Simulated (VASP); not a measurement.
# In3GaAs4 (I-42m) in VASP: a series of runs

The runs below take In3GaAs4 through single point, with PBE, r2SCAN.

Everything below comes from runs of VASP 6.6.1. Logs are shortened: lines on timing, memory, paths and dates and some standing lists are left out, and cuts for length are marked.

## Step 1: The cell of the first run

It takes space group I-42m (No. 121, tetragonal). The conventional cell has a = 5.953 Å, b = 5.953 Å, c = 11.892 Å, α = 90.00°, β = 90.00°, γ = 90.00°. Within 3.2 Å of Ga (site symmetry -42m) lie 4 As at 2.46 Å. Within 3.2 Å of As (site symmetry m) lie 1 Ga at 2.46 Å and 3 In at 2.61 to 2.63 Å. Within 3.4 Å of In (site symmetry -4) lie 4 As at 2.61 Å. In (site symmetry -42m) has 4 As at 2.63 Å within 3.5 Å.

## Step 2: Single point, PBE (26.34 Å³/atom)

INCAR

```
PREC = Accurate
ENCUT = 520
EDIFF = 1E-6
ISMEAR = -1
SIGMA = 0.02
LREAL = False
LASPH = True
NELM = 100
ALGO = Normal
ISIF = 2
LWAVE = False
LCHARG = False
GGA = PE
NBANDS = 46
```

KPOINTS

```
Automatic mesh
0
Gamma
  6 6 6
```

POSCAR

```
In3GaAs4
1.0
   -2.9764043669      2.9764043669      5.9459921256
    2.9764043669     -2.9764043669      5.9459921256
    2.9764043669      2.9764043669     -5.9459921256
Ga As In
1 4 3
Direct
    0.0000000000      0.0000000000      0.0000000000
    0.3575207115      0.3575207115      0.4749475594
    0.1174268479      0.6424792885      0.0000000000
    0.8825731521      0.8825731521      0.5250524406
    0.6424792885      0.1174268479      0.0000000000
    0.7500000000      0.2500000000      0.5000000000
    0.5000000000      0.5000000000      0.0000000000
    0.2500000000      0.7500000000      0.5000000000
```

Potentials or basis: VASP PAW PBE potentials, release 64 (Ga_d, As, In_d).

Run with:

```
$ cat potpaw_PBE.64/Ga_d/POTCAR potpaw_PBE.64/As/POTCAR potpaw_PBE.64/In_d/POTCAR > POTCAR
$ mpirun -np 1 vasp_std > vasp.out
```

OUTCAR:

```text
PREC = Accurate
   ENCUT = 520
   EDIFF = 1E-6
   ISMEAR = -1
   LREAL = False
   LASPH = True
   NELM = 100
   ISIF = 2
   GGA = PE

 ion  position               nearest neighbor table
   1  0.000  0.000  0.000-   2 2.46   3 2.46   4 2.46   5 2.46
   2  0.358  0.358  0.475-   1 2.46   6 2.61   8 2.61   7 2.63
   3  0.117  0.642  0.000-   1 2.46   8 2.61   6 2.61   7 2.63
   4  0.883  0.883  0.525-   1 2.46   6 2.61   8 2.61   7 2.63
   5  0.642  0.117  0.000-   1 2.46   6 2.61   8 2.61   7 2.63
   6  0.750  0.250  0.500-   2 2.61   3 2.61   4 2.61   5 2.61
   7  0.500  0.500  0.000-   4 2.63   3 2.63   5 2.63   2 2.63
   8  0.250  0.750  0.500-   2 2.61   4 2.61   5 2.61   3 2.61

  LATTYP: Found a body centered tetragonal cell.
 ALAT       =     5.9528087338
 C/A-ratio  =     1.9977097842

  Lattice vectors:

 A1 = (  -2.9764043669,   2.9764043669,   5.9459921256)
 A2 = (   2.9764043669,  -2.9764043669,   5.9459921256)
 A3 = (   2.9764043669,   2.9764043669,  -5.9459921256)

Analysis of symmetry for initial positions (statically):
=====================================================================
 Subroutine PRICEL returns:
 Original cell was already a primitive cell.

 Routine SETGRP: Setting up the symmetry group for a
 body centered tetragonal supercell.

 Subroutine GETGRP returns: Found  8 space group operations
 (whereof  8 operations were pure point group operations)
 out of a pool of 16 trial point group operations.

The static configuration has the point symmetry D_2d.

Analysis of symmetry for dynamics (positions and initial velocities):
=====================================================================
 Subroutine PRICEL returns:
 Original cell was already a primitive cell.

 Routine SETGRP: Setting up the symmetry group for a
 body centered tetragonal supercell.

 Subroutine GETGRP returns: Found  8 space group operations
 (whereof  8 operations were pure point group operations)
 out of a pool of 16 trial point group operations.

The dynamic configuration has the point symmetry D_2d.

 Subroutine INISYM returns: Found  8 space group operations
 (whereof  8 operations are pure point group operations),
 and found     1 'primitive' translations

----------------------------------------------------------------------------------------

                                     Primitive cell

  volume of cell :     210.7018

[... 99 lines left out ...]
   NELM   =    100;   NELMIN=  2; NELMDL= -5     # of ELM steps
   EDIFF  = 0.1E-05   stopping-criterion for ELM
   LREAL  =      F    real-space projection
   EDIFFG = 0.1E-04   stopping-criterion for IOM
   NSW    =      0    number of steps for IOM
   IBRION =     -1    ionic relax: 0-MD 1-quasi-New 2-CG
   NFREE  =      0    steps in history (QN), initial steepest desc. (CG)
   ISIF   =      2    stress and relaxation
   ISYM   =      2    0-nonsym 1-usesym 2-fastsym
   POTIM  = 0.5000    time-step for ionic-motion
   TEBEG  =    0.0;   TEEND  =   0.0 temperature during run
   PSTRESS=    0.0 pullay stress
   NELECT =      72.0000    total number of electrons
   NUPDOWN=      -1.0000    fix difference up-down
   EMIN   =  10.00;   EMAX   =-10.00  energy-range for DOS
   EFERMI =   0.00;   METHOD = LEGACY
   ISMEAR =    -1;   SIGMA  =   0.02  broadening in eV -4-tet -1-fermi 0-gaus
   EFERMI_NEDOS =   21; number of points for ismear=-14 and -15
   IALGO  =     38    algorithm
   IMIX   =      4    mixing-type and parameters
     AMIX     =   0.40;   BMIX     =  1.00
     AMIX_MAG =   1.60;   BMIX_MAG =  1.00
  volume/ion in A,a.u.               =      26.34       177.74
  Fermi-wavevector in a.u.,A,eV,Ry     =   1.144536  2.162860 17.823136  1.309964
  Thomas-Fermi vector in A             =   2.281228
   LORBIT       =      0    0 simple, 1 ext, 2 COOP (PROOUT), +10 PAW based schemes
   GGA     = PE    functional components
[... 5 lines left out ...]
 non-spin polarized calculation
  energy-cutoff  :      520.00
  volume of cell :      210.70
 maximum number of plane-waves:      5715
   NGX = 27   NGY = 27   NGZ = 27

 number of electron      71.9999978 magnetization

 Free energy of the ion-electron system (eV)
  ---------------------------------------------------
  ext. energy  EPLUGINS =         0.00000000
  ---------------------------------------------------
  free energy    TOTEN  =       -31.21735343 eV

  energy without entropy =      -31.21700103  energy(sigma->0) =      -31.21717723

 E-fermi :   4.4054     XC(G=0):  -9.2143

 val. band max:        4.3994734961   @ k =   0.0000   0.0000   0.0000
 cond. band min:       5.2285522462   @ k =   0.5000   0.5000   0.0000
 fundamental gap:      0.8290787502
 Fermi energy:         4.4053867967

 k-point     1 :       0.0000    0.0000    0.0000
  band No.  band energies     occupation
      1     -10.4067      2.00000
      2     -10.4042      2.00000
      3     -10.4042      2.00000
      4     -10.3140      2.00000
      5     -10.3123      2.00000
      6     -10.1161      2.00000
[... 1165 lines left out ...]
     45       8.8181      0.00000
     46       9.3130      0.00000

 [... further k-points ...]

------------------------ aborting loop because EDIFF is reached ----------------------------------------

  FORCE on cell =-STRESS in cart. coord.  units (eV):
  Direction    XX          YY          ZZ          XY          YZ          ZX
  --------------------------------------------------------------------------------------
  -------------------------------------------------------------------------------------
  Total        4.9581518      4.9581518      4.9573690      0.0000000     -0.0000000      0.0000000
  in kB       37.7018116     37.7018116     37.6958585      0.0000000     -0.0000000      0.0000000
  external PRESSURE =      37.6998272 kB  Pullay stress =       0.0000000 kB

 VOLUME and BASIS-vectors are now :
 -----------------------------------------------------------------------------
  energy-cutoff  :      520.00
  volume of cell :      210.70
      direct lattice vectors                 reciprocal lattice vectors
    -2.976404367  2.976404367  5.945992126     0.000000000  0.167987927  0.084090256
     2.976404367 -2.976404367  5.945992126     0.167987927  0.000000000  0.084090256
     2.976404367  2.976404367 -5.945992126     0.167987927  0.167987927  0.000000000

 POSITION                                       TOTAL-FORCE (eV/Angst)
 -----------------------------------------------------------------------------------
      0.00000      0.00000      0.00000        -0.000000      0.000000      0.000000
      1.41364      1.41364      1.42760        -0.013488     -0.013488     -0.022169
      1.56277     -1.56277      4.51840         0.013488     -0.013488      0.022169
      1.56277      1.56277      7.37359         0.013488      0.013488     -0.022169
     -1.56277      1.56277      4.51840        -0.013488      0.013488      0.022169
      0.00000      2.97640      2.97300        -0.000000      0.000000      0.000000
      0.00000      0.00000      5.94599        -0.000000      0.000000      0.000000
      2.97640      0.00000      2.97300        -0.000000      0.000000      0.000000
 -----------------------------------------------------------------------------------
    total drift:                                0.000007      0.000007      0.000004

  FREE ENERGIE OF THE ION-ELECTRON SYSTEM (eV)
  ---------------------------------------------------
  free  energy   TOTEN  =       -31.2173534315 eV

  energy  without entropy=      -31.2170010296  energy(sigma->0) =      -31.21717723
```

OSZICAR:

```text
N       E                     dE             d eps       ncg     rms          rms(c)
DAV:   1     0.691530983741E+03    0.69153E+03   -0.32247E+04  2858   0.186E+03
DAV:   2     0.741020710719E+02   -0.61743E+03   -0.59900E+03  2830   0.495E+02
DAV:   3    -0.258844190863E+02   -0.99986E+02   -0.97576E+02  3192   0.196E+02
DAV:   4    -0.320048434642E+02   -0.61204E+01   -0.60878E+01  3410   0.472E+01
DAV:   5    -0.322095864017E+02   -0.20474E+00   -0.20464E+00  3662   0.925E+00    0.933E+00
DAV:   6    -0.312919738328E+02    0.91761E+00   -0.16576E+00  3874   0.136E+01    0.481E+00
DAV:   7    -0.312149779586E+02    0.76996E-01   -0.89862E-01  4170   0.467E+00    0.130E+00
DAV:   8    -0.312159083749E+02   -0.93042E-03   -0.12296E-01  3712   0.334E+00    0.702E-01
DAV:   9    -0.312161941574E+02   -0.28578E-03   -0.14674E-02  3726   0.152E+00    0.354E-01
DAV:  10    -0.312171607475E+02   -0.96659E-03   -0.31329E-03  3688   0.391E-01    0.128E-01
DAV:  11    -0.312173538975E+02   -0.19315E-03   -0.49492E-04  3834   0.134E-01    0.626E-02
DAV:  12    -0.312173497848E+02    0.41127E-05   -0.67698E-05  3542   0.657E-02    0.236E-02
DAV:  13    -0.312173538808E+02   -0.40960E-05   -0.19225E-05  3104   0.227E-02    0.937E-03
DAV:  14    -0.312173534315E+02    0.44921E-06   -0.43355E-06  2908   0.977E-03
   1 F= -.31217353E+02 E0= -.31217177E+02  d E =-.352402E-03
```

stdout:

```text
POSCAR found type information on POSCAR GaAsIn
 POSCAR found :  3 types and       8 ions
 scaLAPACK will be used
 LDA part: xc-table for (Slater+PW92), standard interpolation
 POSCAR, INCAR and KPOINTS ok, starting setup
 FFT: planning ... GRIDC
 FFT: planning ... GRID_SOFT
 FFT: planning ... GRID
 WAVECAR not read
 entering main loop
```

It took 5.6 min on 1 thread of Intel Xeon 6975P-C (Granite Rapids), shared host; peak memory 0.55 GiB.

What came out:

```yaml
Free_energy: -31.2174 eV
Pressure: 3.8 GPa
Largest_force: 0.029 eV/Å
Band_gap_on_the_k_mesh: zero (filled and empty bands touch)
```

Forces on the atoms (eV/Å):
```
Ga   0.000  0.000  0.000
As  -0.013 -0.013 -0.022
As   0.013 -0.013  0.022
As   0.013  0.013 -0.022
As  -0.013  0.013  0.022
In   0.000  0.000  0.000
In   0.000  0.000  0.000
In   0.000  0.000  0.000
```

Levels at points of the mesh, in eV from the Fermi level:
```
           k point  band 33  band 34  band 35  band 36  band 37  band 38  band 39  band 40
(0.00, 0.00, 0.00)    -2.36    -0.09    -0.04    -0.01    -0.01     1.52     1.93     3.81
(0.50, 0.00, 0.00)    -1.98    -1.92    -1.17    -1.08     2.68     3.01     3.03     3.29
(0.50, 0.50, 0.00)    -1.05    -0.98    -0.94    -0.84     0.82     1.06     2.35     2.87
(0.50, 0.50, 0.50)    -1.60    -1.60    -1.35    -1.35     1.55     1.55     1.88     2.00
```

Caveat: the cell stands under pressure; semilocal functionals underestimate gaps, and a narrow one can read as zero; spin-orbit coupling is left out, which moves the levels of the heavy elements.

## Step 3: Single point, PBE

This run uses another cell than the first one, of 26.95 Å³/atom.

INCAR

```
  ALGO = Normal
  EDIFF = 1E-7
  ENCUT = 520
  GGA = PE
  ISIF = 2
  ISMEAR = -1
  LASPH = T
  LCHARG = F
  LREAL = F
  LWAVE = F
  NBANDS = 46
  NELM = 60
  PREC = Accurate
  SIGMA = 0.02
```

KPOINTS

```
k-points
0
Gamma
  6 6 6
```

POSCAR

```
In3GaAs4
1.0
   -2.9997818585      2.9997818585      5.9904545123
    2.9997818585     -2.9997818585      5.9904545123
    2.9997818585      2.9997818585     -5.9904545123
Ga As In
1 4 3
Direct
    0.0000000000      0.0000000000      0.0000000000
    0.3570080130      0.3570080130      0.4741751742
    0.1171671612      0.6429919870      0.0000000000
    0.8828328388      0.8828328388      0.5258248258
    0.6429919870      0.1171671612      0.0000000000
    0.7500000000      0.2500000000      0.5000000000
    0.5000000000      0.5000000000      0.0000000000
    0.2500000000      0.7500000000      0.5000000000
```

Potentials or basis: VASP PAW PBE potentials, release 64 (Ga_d, As, In_d).

Run with:

```
$ cat potpaw_PBE.64/Ga_d/POTCAR potpaw_PBE.64/As/POTCAR potpaw_PBE.64/In_d/POTCAR > POTCAR
$ mpirun -np 1 vasp_std > vasp.out
```

OUTCAR:

```text
EDIFF = 1E-7
   ENCUT = 520
   GGA = PE
   ISIF = 2
   ISMEAR = -1
   LASPH = T
   LREAL = F
   NELM = 60
   PREC = Accurate

 ion  position               nearest neighbor table
   1  0.000  0.000  0.000-   2 2.47   3 2.47   4 2.47   5 2.47
   2  0.357  0.357  0.474-   1 2.47   6 2.63   8 2.63   7 2.65
   3  0.117  0.643  0.000-   1 2.47   8 2.63   6 2.63   7 2.65
   4  0.883  0.883  0.526-   1 2.47   6 2.63   8 2.63   7 2.65
   5  0.643  0.117  0.000-   1 2.47   6 2.63   8 2.63   7 2.65
   6  0.750  0.250  0.500-   4 2.63   5 2.63   2 2.63   3 2.63
   7  0.500  0.500  0.000-   4 2.65   3 2.65   5 2.65   2 2.65
   8  0.250  0.750  0.500-   4 2.63   3 2.63   5 2.63   2 2.63

  LATTYP: Found a body centered tetragonal cell.
 ALAT       =     5.9995637170
 C/A-ratio  =     1.9969633776

  Lattice vectors:

 A1 = (  -2.9997818585,   2.9997818585,   5.9904545123)
 A2 = (   2.9997818585,  -2.9997818585,   5.9904545123)
 A3 = (   2.9997818585,   2.9997818585,  -5.9904545123)

[... 189 lines left out ...]
 cond. band min:       4.9535326687   @ k =   0.5000   0.5000   0.0000
 fundamental gap:      0.7821465823
 Fermi energy:         4.1773605573

 k-point     1 :       0.0000    0.0000    0.0000
  band No.  band energies     occupation
      1     -10.5939      2.00000
      2     -10.5924      2.00000
      3     -10.5924      2.00000
      4     -10.5091      2.00000
      5     -10.5075      2.00000
      6     -10.2895      2.00000
[... 1165 lines left out ...]
     45       8.5641      0.00000
     46       9.0434      0.00000

 [... further k-points ...]

------------------------ aborting loop because EDIFF is reached ----------------------------------------

  FORCE on cell =-STRESS in cart. coord.  units (eV):
  Direction    XX          YY          ZZ          XY          YZ          ZX
  --------------------------------------------------------------------------------------
  -------------------------------------------------------------------------------------
  Total        3.0394017      3.0394017      3.0562153      0.0000000     -0.0000000      0.0000000
  in kB       22.5839329     22.5839329     22.7088643      0.0000000     -0.0000000      0.0000000
  external PRESSURE =      22.6255767 kB  Pullay stress =       0.0000000 kB

 VOLUME and BASIS-vectors are now :
 -----------------------------------------------------------------------------
  energy-cutoff  :      520.00
  volume of cell :      215.63
      direct lattice vectors                 reciprocal lattice vectors
    -2.999781859  2.999781859  5.990454512     0.000000000  0.166678787  0.083466121
     2.999781859 -2.999781859  5.990454512     0.166678787  0.000000000  0.083466121
     2.999781859  2.999781859 -5.990454512     0.166678787  0.166678787  0.000000000

 POSITION                                       TOTAL-FORCE (eV/Angst)
 -----------------------------------------------------------------------------------
      0.00000      0.00000      0.00000         0.000000      0.000000     -0.000000
      1.42242      1.42242      1.43676         0.014966      0.014966      0.006276
      1.57736     -1.57736      4.55370        -0.014966      0.014966     -0.006276
      1.57736      1.57736      7.42721        -0.014966     -0.014966      0.006276
     -1.57736      1.57736      4.55370         0.014966     -0.014966     -0.006276
      0.00000      2.99978      2.99523        -0.000000      0.000000     -0.000000
      0.00000      0.00000      5.99045        -0.000000      0.000000     -0.000000
      2.99978      0.00000      2.99523         0.000000      0.000000     -0.000000
 -----------------------------------------------------------------------------------
    total drift:                                0.000003      0.000003      0.000001

  FREE ENERGIE OF THE ION-ELECTRON SYSTEM (eV)
  ---------------------------------------------------
  free  energy   TOTEN  =       -31.3102780353 eV

  energy  without entropy=      -31.3099302323  energy(sigma->0) =      -31.31010413
```

OSZICAR:

```text
N       E                     dE             d eps       ncg     rms          rms(c)
DAV:   1     0.685067022012E+03    0.68507E+03   -0.32465E+04  2838   0.186E+03
DAV:   2     0.715548681565E+02   -0.61351E+03   -0.59605E+03  2814   0.489E+02
DAV:   3    -0.261508148984E+02   -0.97706E+02   -0.95090E+02  3244   0.193E+02
DAV:   4    -0.320634005354E+02   -0.59126E+01   -0.58815E+01  3402   0.462E+01
DAV:   5    -0.322739730318E+02   -0.21057E+00   -0.21046E+00  3726   0.931E+00    0.908E+00
DAV:   6    -0.313773066100E+02    0.89667E+00   -0.16569E+00  3828   0.133E+01    0.463E+00
DAV:   7    -0.313072649091E+02    0.70042E-01   -0.85587E-01  4124   0.442E+00    0.130E+00
DAV:   8    -0.313088933627E+02   -0.16285E-02   -0.11516E-01  3694   0.320E+00    0.665E-01
DAV:   9    -0.313091185459E+02   -0.22518E-03   -0.14415E-02  3676   0.149E+00    0.341E-01
DAV:  10    -0.313100966861E+02   -0.97814E-03   -0.31354E-03  3654   0.393E-01    0.136E-01
DAV:  11    -0.313102795565E+02   -0.18287E-03   -0.49549E-04  3862   0.130E-01    0.643E-02
DAV:  12    -0.313102743705E+02    0.51860E-05   -0.68480E-05  3556   0.655E-02    0.259E-02
DAV:  13    -0.313102787266E+02   -0.43561E-05   -0.20752E-05  3414   0.213E-02    0.106E-02
DAV:  14    -0.313102781222E+02    0.60442E-06   -0.42761E-06  3738   0.977E-03    0.116E-02
DAV:  15    -0.313102780353E+02    0.86896E-07   -0.81587E-07  2676   0.358E-03
   1 F= -.31310278E+02 E0= -.31310104E+02  d E =-.347803E-03
```

Run time: 5.4 min. Hardware: 1 thread of Intel Xeon 6975P-C (Granite Rapids), shared host; peak memory 0.59 GiB.

Results:

```
Free energy            : -31.3103 eV
Pressure               : 2.3 GPa
Largest force          : 0.022 eV/Å
Band gap on the k mesh : zero (filled and empty bands touch)
```

Forces on the atoms (eV/Å):
```
Ga   0.000  0.000  0.000
As   0.015  0.015  0.006
As  -0.015  0.015 -0.006
As  -0.015 -0.015  0.006
As   0.015 -0.015 -0.006
In   0.000  0.000  0.000
In   0.000  0.000  0.000
In   0.000  0.000  0.000
```

Levels at points of the mesh, in eV from the Fermi level:
| k point | band 32 | band 33 | band 34 | band 35 | band 36 | band 37 | band 38 | band 39 | band 40 | band 41 |
| --- | --- | --- | --- | --- | --- | --- | --- | --- | --- | --- |
| (0.00, 0.00, 0.00) | -2.28 | -2.28 | -0.22 | -0.04 | -0.01 | -0.01 | 1.56 | 1.92 | 3.80 | 3.80 |
| (0.50, 0.00, 0.00) | -1.96 | -1.91 | -1.86 | -1.14 | -1.04 | 2.59 | 2.94 | 2.98 | 3.28 | 3.31 |
| (0.50, 0.50, 0.00) | -1.13 | -1.01 | -0.95 | -0.91 | -0.81 | 0.78 | 1.00 | 2.30 | 2.80 | 4.36 |
| (0.50, 0.50, 0.50) | -2.23 | -1.54 | -1.54 | -1.30 | -1.30 | 1.59 | 1.59 | 1.87 | 1.99 | 2.17 |

Caveat: semilocal functionals underestimate gaps, and a narrow one can read as zero; spin-orbit coupling is left out, which moves the levels of the heavy elements.

[end of part 1 of 2]

The gap in the log of VASP goes by the Fermi energy; the results here count the filled bands.